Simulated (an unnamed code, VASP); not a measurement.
# RbBr in VASP and in the unnamed code

```
Rb Br
1.0
     4.12608    0.00000    0.00000
     0.00000    4.12608    0.00000
     0.00000    0.00000    4.12608
Rb Br
1 1
Direct
  0.00000 0.00000 0.00000
  0.50000 0.50000 0.50000
```

Alike in both runs: task relaxation of cell and atoms; functional RPBE; k mesh 7 × 7 × 7; occupations fermi-dirac, width 0.05 eV; no spin polarisation.

|  | VASP | unnamed code |
| --- | --- | --- |
| version | VASP 6.6.1 | unnamed code |
| potentials or method | VASP PAW PBE potentials, release 64 (Rb_sv, Br), cutoff 600 eV | all-electron LAPW, scalar-relativistic |

|  | VASP | unnamed code | unnamed code less VASP |
| --- | --- | --- | --- |
| relaxed volume (Å³/atom) | 41.36 | 41.22 | -0.139 |
| relaxed length of the cell vector where the two differ most in proportion (Å) | 4.357 | 4.352 | -0.0049 |

VASP's potentials were made for PBE, not for RPBE. The unnamed code ran all-electron here, and VASP with PAW potentials.

Noted on VASP's run: the volume moved by over 15 %. Noted on the unnamed code's run: the volume moved by over 15 %.

Run times:

- unnamed code: 13 s of wall time on 1 thread of an Arm Neoverse V2, started by `dft run input.yaml --threads 1 --pin off --max-ram 3072MiB --backend cpu --events-out ev --progress --plain --runs-dir out`.

Each run was timed once on a shared host, so it is rough. The unnamed code's time covers its whole relaxation, of 5 steps. The unnamed code was a development build.
